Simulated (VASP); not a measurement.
# RaSe (P-6m2) in VASP: a series of runs, part 3 of 3

VASP 6.6.1.

### 7 Relaxation of shape and atoms at fixed volume, PBEsol (41.24 Å³/atom)

This run uses another cell than the first one, of 41.24 Å³/atom.

INCAR

```
  PREC = Accurate
  ENCUT = 600
  EDIFF = 1E-6
  ISMEAR = 0
  SIGMA = 0.05
  LREAL = F
  LASPH = T
  NELM = 100
  ALGO = Normal
  ISIF = 4
  LWAVE = F
  LCHARG = F
  GGA = PS
  IBRION = 2
  NSW = 60
  EDIFFG = -0.04
```

KPOINTS

```
Automatic mesh
0
Gamma
  6 6 4
```

POSCAR

```
RaSe
1.0
    4.7294123021      0.0000000000      0.0000000000
   -2.3647061511      4.0957911986      0.0000000000
    0.0000000000      0.0000000000      4.2582695540
Ra Se
1 1
Direct
    0.0000000000      0.0000000000      0.0000000000
    0.6666666667      0.3333333333      0.5000000000
```

Potentials or basis: VASP PAW PBE potentials, release 64 (Ra_sv, Se).

On the command line:

```console
$ cat potpaw_PBE.64/Ra_sv/POTCAR potpaw_PBE.64/Se/POTCAR > POTCAR
$ mpirun -np 1 vasp_std > vasp.out
```

OUTCAR:

```text
PREC = Accurate
   ENCUT = 600
   EDIFF = 1E-6
   ISMEAR = 0
   LREAL = F
   LASPH = T
   NELM = 100
   ISIF = 4
   GGA = PS
   IBRION = 2
   NSW = 60
   EDIFFG = -0.04

 ion  position               nearest neighbor table
   1  0.000  0.000  0.000-
   2  0.667  0.333  0.500-

  LATTYP: Found a hexagonal cell.
 ALAT       =     4.7294123021
 C/A-ratio  =     0.9003802760

  Lattice vectors:

 A1 = (   4.7294123021,   0.0000000000,   0.0000000000)
 A2 = (  -2.3647061511,   4.0957911986,   0.0000000000)
 A3 = (   0.0000000000,   0.0000000000,   4.2582695540)

Analysis of symmetry for initial positions (statically):
=====================================================================
 Subroutine PRICEL returns:
 Original cell was already a primitive cell.

 Routine SETGRP: Setting up the symmetry group for a
 hexagonal supercell.

 Subroutine GETGRP returns: Found 12 space group operations
 (whereof 12 operations were pure point group operations)
 out of a pool of 24 trial point group operations.

The static configuration has the point symmetry D_3h.

Analysis of symmetry for dynamics (positions and initial velocities):
=====================================================================
 Subroutine PRICEL returns:
 Original cell was already a primitive cell.

 Routine SETGRP: Setting up the symmetry group for a
 hexagonal supercell.

 Subroutine GETGRP returns: Found 12 space group operations
 (whereof 12 operations were pure point group operations)
 out of a pool of 24 trial point group operations.

The dynamic configuration has the point symmetry D_3h.

 Subroutine INISYM returns: Found 12 space group operations
 (whereof 12 operations are pure point group operations),
 and found     1 'primitive' translations

----------------------------------------------------------------------------------------

                                     Primitive cell

  volume of cell :      82.4856

  direct lattice vectors                    reciprocal lattice vectors
     4.729412302  0.000000000  0.000000000     0.211442762  0.122076536  0.000000000
    -2.364706151  4.095791199  0.000000000     0.000000000  0.244153071  0.000000000
     0.000000000  0.000000000  4.258269554     0.000000000  0.000000000  0.234837177

  length of vectors
     4.729412302  4.729412302  4.258269554     0.244153071  0.244153071  0.234837177

  position of ions in fractional coordinates (direct lattice)
     0.000000000  0.000000000  0.000000000
     0.666666667  0.333333333  0.500000000

  ion indices of the primitive-cell ions
   primitive index   ion index
                 1           1
                 2           2

[... 107 lines left out ...]
--------------------------------------- Ionic step        1  -------------------------------------------

 number of electron      15.9999999 magnetization

 Free energy of the ion-electron system (eV)
  ---------------------------------------------------
  ext. energy  EPLUGINS =         0.00000000
  ---------------------------------------------------
  free energy    TOTEN  =        -8.97081153 eV

  energy without entropy =       -8.97081153  energy(sigma->0) =       -8.97081153

------------------------ aborting loop because EDIFF is reached ----------------------------------------

  FORCE on cell =-STRESS in cart. coord.  units (eV):
  Direction    XX          YY          ZZ          XY          YZ          ZX
  --------------------------------------------------------------------------------------
  -------------------------------------------------------------------------------------
  Total       -1.3249097     -1.3249097     -1.1473911      0.0000000     -0.0000000      0.0000000
  in kB      -25.7346780    -25.7346780    -22.2866048      0.0000000     -0.0000000      0.0000000
  external PRESSURE =     -24.5853203 kB  Pullay stress =       0.0000000 kB

 VOLUME and BASIS-vectors are now :
 -----------------------------------------------------------------------------
  energy-cutoff  :      600.00
  volume of cell :       82.49
      direct lattice vectors                 reciprocal lattice vectors
     4.729412302  0.000000000  0.000000000     0.211442762  0.122076536  0.000000000
    -2.364706151  4.095791199  0.000000000     0.000000000  0.244153071  0.000000000
     0.000000000  0.000000000  4.258269554     0.000000000  0.000000000  0.234837177

 POSITION                                       TOTAL-FORCE (eV/Angst)
 -----------------------------------------------------------------------------------
      0.00000      0.00000      0.00000         0.000000     -0.000000      0.000000
      2.36471      1.36526      2.12913        -0.000000      0.000000      0.000000
 -----------------------------------------------------------------------------------
    total drift:                               -0.000000      0.000000      0.000000

  FREE ENERGIE OF THE ION-ELECTRON SYSTEM (eV)
  ---------------------------------------------------
  free  energy   TOTEN  =        -8.9708115266 eV

  energy  without entropy=       -8.9708115266  energy(sigma->0) =       -8.97081153

--------------------------------------- Ionic step        2  -------------------------------------------

 number of electron      15.9999999 magnetization

 Free energy of the ion-electron system (eV)
  ---------------------------------------------------
  ext. energy  EPLUGINS =         0.00000000
  ---------------------------------------------------
  free energy    TOTEN  =        -8.97112844 eV

  energy without entropy =       -8.97112844  energy(sigma->0) =       -8.97112844

 E-fermi :   2.2599     XC(G=0):  -8.4291

 val. band max:        1.9610506904   @ k =   0.0000   0.0000   0.0000
 cond. band min:       3.4665059971   @ k =   0.0000   0.0000   0.0000
 fundamental gap:      1.5054553067
 Fermi energy:         2.2598837862

 k-point     1 :       0.0000    0.0000    0.0000
  band No.  band energies     occupation
      1     -27.0484      2.00000
      2      -9.0530      2.00000
      3      -8.6765      2.00000
      4      -8.6765      2.00000
      5      -8.5354      2.00000
      6       1.2494      2.00000
      7       1.2494      2.00000
      8       1.9611      2.00000
      9       3.4665      0.00000
     10       4.1084      0.00000
     11       7.1652      0.00000
     12       7.1652      0.00000
[... 286 lines left out ...]
 k-point    21 :       0.3333    0.3333    0.5000
  band No.  band energies     occupation
      1     -27.0093      2.00000
      2      -9.1008      2.00000
      3      -8.9132      2.00000
      4      -8.8394      2.00000
      5      -8.8168      2.00000
      6       0.1185      2.00000
      7       0.6610      2.00000
      8       1.6311      2.00000
      9       5.7020      0.00000
     10       6.7277      0.00000
     11       6.9390      0.00000
     12       7.9182      0.00000

------------------------ aborting loop because EDIFF is reached ----------------------------------------

  FORCE on cell =-STRESS in cart. coord.  units (eV):
  Direction    XX          YY          ZZ          XY          YZ          ZX
  --------------------------------------------------------------------------------------
  -------------------------------------------------------------------------------------
  Total       -1.2882926     -1.2882926     -1.2420914      0.0000000      0.0000000      0.0000000
  in kB      -25.0234362    -25.0234362    -24.1260384      0.0000000      0.0000000      0.0000000
  external PRESSURE =     -24.7243036 kB  Pullay stress =       0.0000000 kB

 VOLUME and BASIS-vectors are now :
 -----------------------------------------------------------------------------
  energy-cutoff  :      600.00
  volume of cell :       82.49
      direct lattice vectors                 reciprocal lattice vectors
     4.722671489  0.000000000  0.000000000     0.211744561  0.122250779  0.000000000
    -2.361335744  4.089953483 -0.000000000    -0.000000000  0.244501558  0.000000000
     0.000000000 -0.000000000  4.270434146    -0.000000000  0.000000000  0.234168229

 POSITION                                       TOTAL-FORCE (eV/Angst)
 -----------------------------------------------------------------------------------
     -2.36134      4.08995     -0.00000         0.000000     -0.000000      0.000000
      2.36134      1.36332      2.13522        -0.000000      0.000000      0.000000
 -----------------------------------------------------------------------------------
    total drift:                               -0.000000      0.000000      0.000000

  FREE ENERGIE OF THE ION-ELECTRON SYSTEM (eV)
  ---------------------------------------------------
  free  energy   TOTEN  =        -8.9711284418 eV

  energy  without entropy=       -8.9711284418  energy(sigma->0) =       -8.97112844

 reached required accuracy - stopping structural energy minimisation
```

CONTCAR:

```text
RaSe
   1.00000000000000
     4.7226714887534227    0.0000000000018451    0.0000000000000000
    -2.3613357444250429    4.0899534829980695   -0.0000000000000000
     0.0000000000000000   -0.0000000000000000    4.2704341458011212
  Ra              Se
     1     1
Direct
     0.0000000000000000    1.0000000000000000    0.0000000000000000
     0.6666666667000030    0.3333333332999970    0.5000000000000000

  0.00000000E+00  0.00000000E+00  0.00000000E+00
  0.00000000E+00  0.00000000E+00  0.00000000E+00
```

Wall time 19 s (1 thread of Intel Xeon 6975P-C (Granite Rapids), shared host); peak memory 0.26 GiB.

Results:

```yaml
Free_energy: -8.9711 eV
Energy_gained_by_relaxing: 0.2 meV/atom
Ionic_steps: 2
Pressure_after_relaxing: -2.5 GPa
Band_gap_on_the_k_mesh: 1.51 eV
```

Step by step:
| step | energy change (eV) | largest force (eV/Å) | pressure (GPa) | volume (Å³) |
| --- | --- | --- | --- | --- |
| 1 | 0.0000 | 0.0000 | -2.46 | 82.49 |
| 2 | -0.0003 | 0.0000 | -2.47 | 82.49 |

Final structure:
```
Ra Se
1.0
     4.72267    0.00000    0.00000
    -2.36134    4.08995    0.00000
     0.00000    0.00000    4.27043
Ra Se
1 1
Direct
  0.00000 0.00000 0.00000
  0.66667 0.33333 0.50000
```

Caveat: the PAW data sets were made with another functional, which shifts forces and pressure a little; spin-orbit coupling is left out, which moves the levels of the heavy elements.

### 8 Overview

| task | cell | k mesh | cutoff (eV) | gap on the mesh (eV) | pressure (GPa) |
| --- | --- | --- | --- | --- | --- |
| single point | a = 4.726, b = 4.726, c = 4.612 Å, angles 90.0, 90.0, 120.0°, 2 atoms | 6 × 6 × 4 | 520 | 1.33 | -4.3 |
| single point | a = 4.574, b = 4.574, c = 4.171 Å, angles 90.0, 90.0, 120.0°, 2 atoms | 6 × 6 × 6 | 520 | 1.61 | 0.1 |
| relaxation of shape and atoms at fixed volume | relaxed from a = 4.574, b = 4.574, c = 4.171 Å, angles 90.0, 90.0, 120.0°, 2 atoms | 6 × 6 × 6 | 600 | 1.61 | 0.0 |
| single point | a = 4.576, b = 4.576, c = 4.172 Å, angles 90.0, 90.0, 120.0°, 2 atoms | 6 × 6 × 6 | 520 | 1.61 | 0.0 |
| single point | a = 4.729, b = 4.729, c = 4.258 Å, angles 90.0, 90.0, 120.0°, 2 atoms | 6 × 6 × 4 | 520 | 1.50 | -2.4 |
| relaxation of shape and atoms at fixed volume | relaxed from a = 4.729, b = 4.729, c = 4.258 Å, angles 90.0, 90.0, 120.0°, 2 atoms | 6 × 6 × 4 | 600 | 1.51 | -2.5 |

Alike in all rows: level PBEsol; potentials or basis VASP PAW PBE potentials, release 64 (Ra_sv, Se); no spin polarisation; smearing gaussian 0.05 eV.

Caveats: the PAW data sets were made with another functional, which shifts forces and pressure a little; spin-orbit coupling is left out, which moves the levels of the heavy elements; the cell stands under tension (at least some runs).

Absolute energies hang on the potentials; compare differences alone.
